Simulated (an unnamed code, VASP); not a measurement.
**BAs in VASP and in the unnamed code**

```xyz
2
Lattice="3.3031 0.0000 0.0000 -1.6515 2.8606 0.0000 0.0000 0.0000 21.5600" Properties=species:S:1:pos:R:3 pbc="T T T"
B     0.0000    1.9070   14.0859
As    0.0000    0.0000   14.0277
```

Alike in both runs: task single point; functional PBEsol; k mesh 12 × 12 × 1; occupations gaussian, width 0.04 eV; non-collinear spin, spin-orbit coupling.

```csv
,VASP,unnamed code
version,VASP 6.6.1,unnamed code
potentials or method,"VASP PAW PBE potentials, release 64 (B, As), cutoff 420 eV","plane waves, PAW"
valence electrons in the cell,8,18
```

```csv
,VASP,unnamed code,unnamed code less VASP
rms of the force components (eV/Å),0.035,0.038,+0.0037
net moment per atom (μB),0.00,0.00,0.000
```

VASP's potentials were made for PBE, not for PBEsol, and the unnamed code warns of the same on its side. Atom by atom the forces differ by 0.004 eV/Å (rms over components). VASP's potentials hold 8 valence electrons a cell and the unnamed code's 18, so a difference there can come from the potentials and not from the codes.

Run times:

|  | VASP | unnamed code |
| --- | --- | --- |
| wall time | not given | 21 s |
| run on | 1 core | 2 threads |
| processor | AMD EPYC 7R13 | Arm Neoverse V1 |
| launch command | `mpirun -np 1 vasp_ncl > vasp.out` | `dft run input.yaml --threads 2 --pin off --max-ram 5120MiB --backend cpu --events-out ev --progress --plain --runs-dir out` |

Each run was timed once on a shared host, so it is rough. A time includes anything else that the run computed. The unnamed code was a development build.
